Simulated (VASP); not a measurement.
Write the native input for VASP 6.6.1 that does the following.

- Task: single point
- Functional: PBE
- Dispersion: D4
- Potentials or basis: VASP PAW PBE potentials, release 64 (O, Zr_sv, C)
- Cutoff: 520 eV
- k mesh: 12 × 12 × 1
- Occupations: gaussian, width 0.04 eV
- Spin: no spin polarisation
- Dipole correction: yes
- Further INCAR settings: ALGO = Normal; EDIFF = 1e-06; NBANDS = 28; NELMDL = -8

The structure of Zr2CO2 lies in POSCAR:

```
Zr2CO2
1.0
    3.2491563165      0.0000000000      0.0000000000
   -1.6245781583      2.8138519110      0.0000000000
    0.0000000000      0.0000000000     22.8000000000
O Zr C
2 2 1
Direct
    0.0000000000      0.0000000000      0.4670816864
    0.3333333333      0.6666666667      0.6724082966
    0.3333333333      0.6666666667      0.5082355628
    0.0000000000      0.0000000000      0.6310779695
    0.6666666667      0.3333333333      0.5696474740
```

One way to write it, as run:

INCAR

```
PREC     = Accurate       # precision mode
ENCUT    = 520            # plane-wave cutoff, eV
EDIFF    = 1E-6           # SCF threshold, eV
ISMEAR   = 0              # smearing method
SIGMA    = 0.04           # smearing width, eV
LREAL    = False          # projectors in reciprocal space
LASPH    = True           # aspherical terms in the spheres
NELM     = 120            # most SCF steps
ALGO     = Normal         # electronic algorithm
ISIF     = 2              # what is computed and relaxed
LWAVE    = False          # write WAVECAR
LCHARG   = False          # write CHGCAR
LDIPOL   = True         
IDIPOL   = 3            
DIPOL    = 0.5 0.5 0.570
GGA      = PE             # functional
IVDW     = 13             # dispersion correction
NBANDS   = 28             # bands
GGA_COMPAT= False        
NELMDL   = -8
```

KPOINTS

```
Automatic mesh
0
Gamma
  12 12 1
```

Potentials or basis: VASP PAW PBE potentials, release 64 (O, Zr_sv, C).

The run is started by

```sh
$ cat potpaw_PBE.64/O/POTCAR potpaw_PBE.64/Zr_sv/POTCAR potpaw_PBE.64/C/POTCAR > POTCAR
$ mpirun -np 1 vasp_std > vasp.out
```

It gave:

```json
{
 "Largest force": "0.083 eV/Å",
 "Band gap on the k mesh": "0.85 eV (least direct gap 1.83 eV)",
 "Dispersion energy per atom": "-0.164 eV"
}
```

Run time: 4.7 min on 1 thread of Intel Xeon 8259CL (shared host), peak memory 0.37 GiB.
